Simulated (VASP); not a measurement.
# AlSi12N16 (a cell with a defect) in VASP: further runs

Runs on AlSi12N16 (a cell with a defect). Level: PBE. Tasks: single point.

Program: VASP 6.6.1. These are calculated values, not measurements. Logs are shortened: lines on timing, memory, paths and dates and some standing lists are left out, and cuts for length are marked.

**1. The cell of the first run**

The cell holds a defect, 29 atoms: a = 7.663 Å, b = 7.663 Å, c = 5.852 Å, α = 90.00°, β = 90.00°, γ = 120.00°.

**2. Single point, PBE**

INCAR

```
SYSTEM = AlSi12N16
PREC = Accurate ; ENCUT = 520
EDIFF = 1E-6 ; ISMEAR = -1
SIGMA = 0.01 ; LREAL = .False.
LASPH = .True. ; NELM = 120
ALGO = Normal ; ISIF = 2
LWAVE = .False. ; LCHARG = .False.
GGA = PE ; NELECT = 130.0
NBANDS = 86 ; GGA_COMPAT = .False.
```

KPOINTS

```
Automatic mesh
0
Gamma
  1 1 1
  0 0 0
```

POSCAR

```
AlSi12N16
1.0
    7.6633883300      0.0000000000      0.0000000000
   -3.8316941700      6.6366889800      0.0000000000
    0.0000000000      0.0000000000      5.8522780000
Si N Al
12 16 1
Direct
    0.2296127996      0.8244770874      0.3708620814
    0.4108302654      0.2354026239      0.1242157327
    0.8243099051      0.5897216235      0.1239038884
    0.1752804473      0.4057928597      0.3709827182
    0.5941821361      0.7697296069      0.3709632386
    0.7655028383      0.1752382858      0.1235537683
    0.2353701940      0.8240955718      0.8681433110
    0.4056740970      0.2302916416      0.6210190288
    0.8243574682      0.5942779618      0.6210745628
    0.1753583066      0.4106806886      0.8684729263
    0.5901377258      0.7657812526      0.8687733221
    0.7690763277      0.1754682197      0.6209385473
    0.3330918052      0.6669203594      0.3694906496
    0.6668776395      0.3332393618      0.1238596321
    0.9661545276      0.6712945286      0.3710698637
    0.2988950732      0.9682513403      0.1180078937
    0.6659621124      0.6976760571      0.1185107748
    0.3287432651      0.2955330596      0.3711689704
    0.0318487669      0.3330068663      0.1182853925
    0.7047718677      0.0334694003      0.3708205591
    0.3337075543      0.6665789241      0.8684698505
    0.6663782382      0.3335820025      0.6224473615
    0.9684806894      0.6671068982      0.8736295507
    0.2951326820      0.9664569214      0.6211875102
    0.6712648303      0.7049806031      0.6215360924
    0.3313681769      0.2996661447      0.8738564709
    0.0331239491      0.3287558008      0.6214156265
    0.6964024339      0.0317771408      0.8733510267
    0.0027555987      0.0004854830     -0.0149675050
```

Potentials or basis: VASP PAW PBE potentials, release 64 (Si, N, Al).

On the command line:

```bash
$ cat potpaw_PBE.64/Si/POTCAR potpaw_PBE.64/N/POTCAR potpaw_PBE.64/Al/POTCAR > POTCAR
$ mpirun -np 1 vasp_gam > vasp.out
```

OUTCAR:

```text
SYSTEM = AlSi12N16
   PREC = Accurate
   ENCUT = 520
   EDIFF = 1E-6
   ISMEAR = -1
   LREAL = .False.
   LASPH = .True.
   NELM = 120
   ISIF = 2
   GGA = PE
   NELECT = 130.0

 ion  position               nearest neighbor table
   1  0.230  0.824  0.371-  24 1.74  13 1.74  15 1.76  16 1.76   7 2.91   7 2.94   4 3.02   5 3.03
                             3 3.06   9 3.07   8 3.07   2 3.09
   2  0.411  0.235  0.124-  14 1.71  18 1.73  26 1.75  16 1.78  29 2.84   8 2.91   8 2.95   3 2.97
                             6 2.98   4 3.07   1 3.09  10 3.12   7 3.12
   3  0.824  0.590  0.124-  14 1.72  15 1.73  23 1.75  17 1.78  29 2.85   9 2.91   9 2.94   2 2.97
                             6 2.98   1 3.06   5 3.09  11 3.11   7 3.12
   4  0.175  0.406  0.371-  27 1.74  13 1.75  18 1.76  19 1.76  10 2.91  10 2.94   5 3.02   1 3.02
                             2 3.07   8 3.07  12 3.07   6 3.09
   5  0.594  0.770  0.371-  25 1.74  13 1.75  20 1.76  17 1.76  11 2.91  11 2.94   4 3.02   1 3.03
                             6 3.07   9 3.07  12 3.07   3 3.09
   6  0.766  0.175  0.124-  14 1.72  20 1.73  28 1.75  19 1.78  29 2.86  12 2.91  12 2.94   2 2.98
                             3 2.98   5 3.07   4 3.09  11 3.11  10 3.11
   7  0.235  0.824  0.868-  21 1.71  24 1.73  16 1.75  23 1.78  29 2.81   1 2.91   1 2.94  10 2.97
                            11 2.97   8 3.07   9 3.09   3 3.12   2 3.12
   8  0.406  0.230  0.621-  18 1.74  22 1.74  24 1.76  26 1.76   2 2.91   2 2.95  12 3.02   9 3.02
                             7 3.07   1 3.07   4 3.07  10 3.09
   9  0.824  0.594  0.621-  15 1.74  22 1.74  25 1.76  23 1.76   3 2.91   3 2.94  12 3.02   8 3.02
                            11 3.07   1 3.07   5 3.07   7 3.09
  10  0.175  0.411  0.868-  21 1.71  27 1.73  19 1.75  26 1.78  29 2.82   4 2.91   4 2.94   7 2.97
                            11 2.98  12 3.07   8 3.09   6 3.11   2 3.12
  11  0.590  0.766  0.869-  21 1.72  25 1.73  17 1.75  28 1.78  29 2.83   5 2.91   5 2.94   7 2.97
                            10 2.98   9 3.07  12 3.09   6 3.11   3 3.11
  12  0.769  0.175  0.621-  20 1.74  22 1.74  28 1.76  27 1.76   6 2.91   6 2.94   8 3.02   9 3.02
                            10 3.07   5 3.07   4 3.07  11 3.09
  13  0.333  0.667  0.369-   1 1.74   4 1.75   5 1.75
  14  0.667  0.333  0.124-   2 1.71   3 1.72   6 1.72
  15  0.966  0.671  0.371-   3 1.73   9 1.74   1 1.76
  16  0.299  0.968  0.118-   7 1.75   1 1.76   2 1.78  29 2.53
  17  0.666  0.698  0.119-  11 1.75   5 1.76   3 1.78
  18  0.329  0.296  0.371-   2 1.73   8 1.74   4 1.76
  19  0.032  0.333  0.118-  10 1.75   4 1.76   6 1.78  29 2.57
  20  0.705  0.033  0.371-   6 1.73  12 1.74   5 1.76
  21  0.334  0.667  0.868-   7 1.71  10 1.71  11 1.72
  22  0.666  0.334  0.622-   8 1.74   9 1.74  12 1.74
  23  0.968  0.667  0.874-   3 1.75   9 1.76   7 1.78  29 2.52
  24  0.295  0.966  0.621-   7 1.73   1 1.74   8 1.76
  25  0.671  0.705  0.622-  11 1.73   5 1.74   9 1.76
  26  0.331  0.300  0.874-   2 1.75   8 1.76  10 1.78  29 2.50
  27  0.033  0.329  0.621-  10 1.73   4 1.74  12 1.76
  28  0.696  0.032  0.873-   6 1.75  12 1.76  11 1.78  29 2.56
  29  0.003  0.000  0.985-  26 2.50  23 2.52  16 2.53  28 2.56  19 2.57   7 2.81  10 2.82  11 2.83
                             2 2.84   3 2.85   6 2.86

  LATTYP: Found a hexagonal cell.
 ALAT       =     7.6633883300
 C/A-ratio  =     0.7636671597

  Lattice vectors:

 A1 = (   7.6633883300,   0.0000000000,   0.0000000000)
 A2 = (  -3.8316941700,   6.6366889800,   0.0000000000)
 A3 = (   0.0000000000,   0.0000000000,   5.8522780000)

Analysis of symmetry for initial positions (statically):
=====================================================================
 Subroutine PRICEL returns:
 Original cell was already a primitive cell.

 Routine SETGRP: Setting up the symmetry group for a
 hexagonal supercell.

 Subroutine GETGRP returns: Found  1 space group operations
 (whereof  1 operations were pure point group operations)
 out of a pool of 24 trial point group operations.

The static configuration has the point symmetry C_1 .

Analysis of symmetry for dynamics (positions and initial velocities):
=====================================================================
 Subroutine PRICEL returns:
 Original cell was already a primitive cell.

 Routine SETGRP: Setting up the symmetry group for a
 hexagonal supercell.

 Subroutine GETGRP returns: Found  1 space group operations
 (whereof  1 operations were pure point group operations)
 out of a pool of 24 trial point group operations.

The dynamic configuration has the point symmetry C_1 .

 Subroutine INISYM returns: Found  1 space group operations
 (whereof  1 operations are pure point group operations),
 and found     1 'primitive' translations

----------------------------------------------------------------------------------------

                                     Primitive cell

  volume of cell :     297.6441

  direct lattice vectors                    reciprocal lattice vectors
     7.663388330  0.000000000  0.000000000     0.130490582  0.075338772  0.000000000
    -3.831694170  6.636688980  0.000000000     0.000000000  0.150677545  0.000000000
     0.000000000  0.000000000  5.852278000     0.000000000  0.000000000  0.170873632

  length of vectors
     7.663388330  7.663388339  5.852278000     0.150677545  0.150677545  0.170873632

  position of ions in fractional coordinates (direct lattice)
     0.229612800  0.824477087  0.370862081
     0.410830265  0.235402624  0.124215733
     0.824309905  0.589721623  0.123903888
     0.175280447  0.405792860  0.370982718
     0.594182136  0.769729607  0.370963239
     0.765502838  0.175238286  0.123553768
[... 21 lines left out ...]
     0.696402434  0.031777141  0.873351027
     0.002755599  0.000485483  0.985032495

  ion indices of the primitive-cell ions
   primitive index   ion index
                 1           1
                 2           2
                 3           3
                 4           4
                 5           5
                 6           6
[... 21 lines left out ...]
                28          28
                29          29

----------------------------------------------------------------------------------------

 KPOINTS: Automatic mesh

Automatic generation of k-mesh.
 Grid dimensions read from file:
 generate k-points for:    1    1    1

 Generating k-lattice:

  Cartesian coordinates                     Fractional coordinates (reciprocal lattice)
     0.130490582  0.075338772  0.000000000     1.000000000  0.000000000  0.000000000
     0.000000000  0.150677545  0.000000000     0.000000000  1.000000000  0.000000000
     0.000000000  0.000000000  0.170873632     0.000000000  0.000000000  1.000000000

  Length of vectors
     0.150677545  0.150677545  0.170873632

  Shift w.r.t. Gamma in fractional coordinates (k-lattice)
     0.000000000  0.000000000  0.000000000

 Subroutine IBZKPT returns following result:
 ===========================================

 Found      1 irreducible k-points:

 Following reciprocal coordinates:
            Coordinates               Weight
  0.000000  0.000000  0.000000      1.000000
   k-points           NKPTS =      1   k-points in BZ     NKDIM =      1   number of bands    NBANDS=     86
   number of dos      NEDOS =    301   number of ions     NIONS =     29
   total plane-waves  NPLWV = 172800
   dimension x,y,z NGX =    60 NGY =   60 NGZ =   48
   dimension x,y,z NGXF=   120 NGYF=  120 NGZF=   96
   ions per type =              12  16   1
   NGX,Y,Z   is equivalent  to a cutoff of  13.02, 13.02, 13.64 a.u.
   NGXF,Y,Z  is equivalent  to a cutoff of  26.03, 26.03, 27.27 a.u.
 SYSTEM =  AlSi12N16
   PREC   = accura    normal or accurate (medium, high low for compatibility)
   ISTART =      0    job   : 0-new  1-cont  2-samecut
   ICHARG =      2    charge: 1-file 2-atom 10-const
   ISPIN  =      1    spin polarized calculation?
   LNONCOLLINEAR =      F non collinear calculations
   LSORBIT =      F    spin-orbit coupling
   LASPH  =      T    aspherical Exc in radial PAW
   ENCUT  =  520.0 eV  38.22 Ry    6.18 a.u.  14.25 14.25 10.88*2*pi/ulx,y,z
   NELM   =    120;   NELMIN=  2; NELMDL= -5     # of ELM steps
   EDIFF  = 0.1E-05   stopping-criterion for ELM
   LREAL  =      F    real-space projection
   EDIFFG = 0.1E-04   stopping-criterion for IOM
   NSW    =      0    number of steps for IOM
   IBRION =     -1    ionic relax: 0-MD 1-quasi-New 2-CG
   NFREE  =      0    steps in history (QN), initial steepest desc. (CG)
   ISIF   =      2    stress and relaxation
   ISYM   =      2    0-nonsym 1-usesym 2-fastsym
   POTIM  = 0.5000    time-step for ionic-motion
   TEBEG  =    0.0;   TEEND  =   0.0 temperature during run
   PSTRESS=    0.0 pullay stress
   NELECT =     130.0000    total number of electrons
   NUPDOWN=      -1.0000    fix difference up-down
   EMIN   =  10.00;   EMAX   =-10.00  energy-range for DOS
   EFERMI =   0.00;   METHOD = LEGACY
   ISMEAR =    -1;   SIGMA  =   0.01  broadening in eV -4-tet -1-fermi 0-gaus
   EFERMI_NEDOS =   21; number of points for ismear=-14 and -15
   IALGO  =     38    algorithm
   IMIX   =      4    mixing-type and parameters
     AMIX     =   0.40;   BMIX     =  1.00
     AMIX_MAG =   1.60;   BMIX_MAG =  1.00
  volume/ion in A,a.u.               =      10.26        69.26
  Fermi-wavevector in a.u.,A,eV,Ry     =   1.242101  2.347230 20.991267  1.542815
  Thomas-Fermi vector in A             =   2.376470
   LORBIT       =      0    0 simple, 1 ext, 2 COOP (PROOUT), +10 PAW based schemes
   GGA     = PE    functional components
   LHFCALC =     F    Hartree Fock is set to
   AEXX    =    0.0000 exact exchange contribution
   IVDW    =     0    specifies the selected vdW correction
   LEPSILON=     F    determine dielectric tensor
   LRPA    =     F    only Hartree local field effects (RPA)
 non-spin polarized calculation
  energy-cutoff  :      520.00
  volume of cell :      297.64
 maximum number of plane-waves:      3980
 NGX is ok and might be reduce to    60
   NGX = 29   NGY = 29   NGZ = 21

 number of electron     130.0000000 magnetization

 Free energy of the ion-electron system (eV)
  ---------------------------------------------------
  ext. energy  EPLUGINS =         0.00000000
  ---------------------------------------------------
  free energy    TOTEN  =      -234.08216559 eV

  energy without entropy =     -234.08216559  energy(sigma->0) =     -234.08216559

 E-fermi :   8.7351     XC(G=0): -10.9933

 val. band max:        8.4810739477   @ k =   0.0000   0.0000   0.0000
 cond. band min:      10.9827249386   @ k =   0.0000   0.0000   0.0000
 fundamental gap:      2.5016509910
 Fermi energy:         8.7351401909

 k-point     1 :       0.0000    0.0000    0.0000
  band No.  band energies     occupation
      1     -10.9244      2.00000
      2      -9.5204      2.00000
      3      -9.5197      2.00000
      4      -8.8474      2.00000
      5      -8.7120      2.00000
      6      -8.7111      2.00000
[... 69 lines left out ...]
     76      12.3762      0.00000
     77      13.5946      0.00000
 [bands above 77 left out]

------------------------ aborting loop because EDIFF is reached ----------------------------------------

  FORCE on cell =-STRESS in cart. coord.  units (eV):
  Direction    XX          YY          ZZ          XY          YZ          ZX
  --------------------------------------------------------------------------------------
  -------------------------------------------------------------------------------------
  Total      -10.2179687    -10.2056278     10.5650512     -0.0184227     -0.0007594     -0.0031396
  in kB      -55.0019270    -54.9354973     56.8702242     -0.0991669     -0.0040878     -0.0169001
  external PRESSURE =     -17.6890667 kB  Pullay stress =       0.0000000 kB

 VOLUME and BASIS-vectors are now :
 -----------------------------------------------------------------------------
  energy-cutoff  :      520.00
  volume of cell :      297.64
      direct lattice vectors                 reciprocal lattice vectors
     7.663388330  0.000000000  0.000000000     0.130490582  0.075338772  0.000000000
    -3.831694170  6.636688980  0.000000000     0.000000000  0.150677545  0.000000000
     0.000000000  0.000000000  5.852278000     0.000000000  0.000000000  0.170873632

 POSITION                                       TOTAL-FORCE (eV/Angst)
 -----------------------------------------------------------------------------------
     -1.39953      5.47180      2.17039        -0.003332      0.000490      0.003916
      2.24636      1.56229      0.72694        -0.010445     -0.016366     -0.027174
      4.05737      3.91380      0.72512        -0.012657      0.015800     -0.025553
     -0.21163      2.69312      2.17109         0.000785     -0.004719      0.008113
      1.60408      5.10846      2.17098         0.005776      0.003052      0.004744
      5.19489      1.16300      0.72307         0.006214      0.004086     -0.021566
[... 21 lines left out ...]
      5.21504      0.21090      5.11109        -0.019515      0.007325      0.000417
      0.01926      0.00322      5.76468         0.002599     -0.001083     -0.000088
 -----------------------------------------------------------------------------------
    total drift:                               -0.000429     -0.000208     -0.000548

  FREE ENERGIE OF THE ION-ELECTRON SYSTEM (eV)
  ---------------------------------------------------
  free  energy   TOTEN  =      -234.0821655911 eV

  energy  without entropy=     -234.0821655911  energy(sigma->0) =     -234.08216559
```

It took 60 s on 1 thread of Intel Xeon Platinum 8259CL at 2.50GHz (Skylake/Cascade Lake), shared host; peak memory 0.39 GiB.

Results:

```
Free energy   : -234.0822 eV
Largest force : 0.036 eV/Å
```

Forces in eV/Å, atoms in the order of the input:
```
Si  -0.003  0.000  0.004
Si  -0.010 -0.016 -0.027
Si  -0.013  0.016 -0.026
Si   0.001 -0.005  0.008
Si   0.006  0.003  0.005
Si   0.006  0.004 -0.022
Si  -0.013  0.020  0.004
Si  -0.013 -0.012  0.013
Si  -0.005  0.011  0.015
Si  -0.006 -0.018  0.000
Si   0.017 -0.004  0.000
Si   0.012 -0.008  0.011
N   -0.002 -0.001 -0.006
N    0.004 -0.002  0.006
N    0.007 -0.001  0.002
N   -0.010  0.005  0.012
N    0.011  0.010  0.015
N   -0.004  0.005  0.006
N    0.002 -0.017  0.013
N   -0.001 -0.002  0.005
N   -0.002 -0.002 -0.004
N    0.004  0.001  0.002
N    0.004 -0.030  0.001
N    0.007  0.008 -0.012
N    0.002 -0.004 -0.012
N    0.025  0.026  0.001
N   -0.006  0.004 -0.014
N   -0.020  0.007  0.000
Al   0.003 -0.001  0.000
```

Levels at points of the mesh, in eV from the Fermi level:
```
           k point  band 61  band 62  band 63  band 64  band 65  band 66  band 67  band 68  band 69  band 70
(0.00, 0.00, 0.00)    -2.82    -2.07    -1.89    -1.66    -0.25     2.25     2.67     2.69     2.78     2.79
```

Caveat: the k points lie up to 1.07 Å⁻¹ apart; the cell carries a net charge on a neutralising background, which shifts energy and pressure; the cell is charged against a uniform background, so pressure and absolute levels hang on convention.

**3. Single point, PBE**

INCAR

```
PREC = Accurate
ENCUT = 520
EDIFF = 1E-6
ISMEAR = -1
SIGMA = 0.01
LREAL = F
LASPH = T
NELM = 120
ALGO = Normal
ISIF = 2
LWAVE = F
LCHARG = F
GGA = PE
NBANDS = 86
NELECT = 130.0
GGA_COMPAT = F
```

KPOINTS

```
Automatic mesh
0
Gamma
  1 1 1
```

POSCAR

```
AlSi12N16
1.0
    7.6633883300      0.0000000000      0.0000000000
   -3.8316941700      6.6366889800      0.0000000000
    0.0000000000      0.0000000000      5.8522780000
Si N Al
12 16 1
Direct
    0.2298561448      0.8246949671      0.3711735840
    0.4053926911      0.2302565337      0.1209930560
    0.8243722907      0.5947982513      0.1209580269
    0.1753232695      0.4063386137      0.3710420113
    0.5939400785      0.7697228265      0.3710833628
    0.7692907616      0.1756791683      0.1211135219
    0.2353097180      0.8244112413      0.8741056047
    0.4111550977      0.2358395888      0.6179171598
    0.8242004006      0.5898225775      0.6182635206
    0.1752677701      0.4107726019      0.8737158419
    0.5903008154      0.7660565404      0.8733799044
    0.7655952526      0.1755415997      0.6186380756
    0.3331113311      0.6671982088      0.3722820413
    0.6663730443      0.3338414692      0.1193410498
    0.9662093927      0.6716441005      0.3711792229
    0.2952609918      0.9666532543      0.1211051491
    0.6712447249      0.7052658357      0.1207181204
    0.3286458193      0.2957244201      0.3710604657
    0.0331750573      0.3290707168      0.1208505474
    0.7047597392      0.0336380085      0.3714515954
    0.3337201500      0.6668322131      0.8738557874
    0.6669893852      0.3334445846      0.6185126544
    0.9684380856      0.6683994102      0.8683475050
    0.2997334956      0.9685642976      0.6239903504
    0.6646103258      0.6964697327      0.6234385995
    0.3302858423      0.2987557509      0.8680664179
    0.0318812621      0.3344396591      0.6236656905
    0.6974564808      0.0320461002      0.8686497805
    0.0031075485      0.0007613736     -0.2560496955
```

Potentials or basis: VASP PAW PBE potentials, release 64 (Si, N, Al).

On the command line:

```bash
$ cat potpaw_PBE.64/Si/POTCAR potpaw_PBE.64/N/POTCAR potpaw_PBE.64/Al/POTCAR > POTCAR
$ mpirun -np 1 vasp_gam > vasp.out
```

It took 55 s on 1 thread of Intel Xeon Platinum 8259CL at 2.50GHz (Skylake/Cascade Lake), shared host; peak memory 0.39 GiB.

It converged, with:

```
Free energy   : -234.0819 eV
Largest force : 0.031 eV/Å
```

Forces in eV/Å, atoms in the order of the input:
```
Si  -0.007  0.002  0.001
Si  -0.009 -0.011 -0.007
Si  -0.005  0.010 -0.008
Si   0.001 -0.008 -0.003
Si   0.007  0.004  0.000
Si   0.011 -0.007 -0.007
Si  -0.007  0.020 -0.010
Si  -0.013 -0.017  0.023
Si  -0.011  0.016  0.020
Si  -0.007 -0.012 -0.006
Si   0.013 -0.005 -0.005
Si   0.008  0.003  0.018
N   -0.001 -0.001  0.007
N    0.002  0.001 -0.001
N    0.008 -0.006 -0.003
N    0.001  0.008  0.009
N    0.004  0.000  0.009
N    0.000  0.010 -0.006
N   -0.004 -0.001  0.011
N   -0.004 -0.001 -0.006
N   -0.003 -0.004  0.007
N    0.003  0.000 -0.007
N    0.001 -0.019  0.000
N   -0.003  0.003 -0.007
N    0.008  0.009 -0.009
N    0.018  0.018  0.000
N    0.001 -0.014 -0.007
N   -0.013  0.005  0.001
Al   0.001 -0.001 -0.013
```

Levels at points of the mesh, in eV from the Fermi level:
| k point | band 62 | band 63 | band 64 | band 65 | band 66 | band 67 | band 68 | band 69 |
| --- | --- | --- | --- | --- | --- | --- | --- | --- |
| (0.00, 0.00, 0.00) | -2.07 | -1.89 | -1.66 | -0.25 | 2.24 | 2.68 | 2.69 | 2.77 |

Caveat: the k points lie up to 1.07 Å⁻¹ apart; the cell carries a net charge on a neutralising background, which shifts energy and pressure; the cell is charged against a uniform background, so pressure and absolute levels hang on convention.
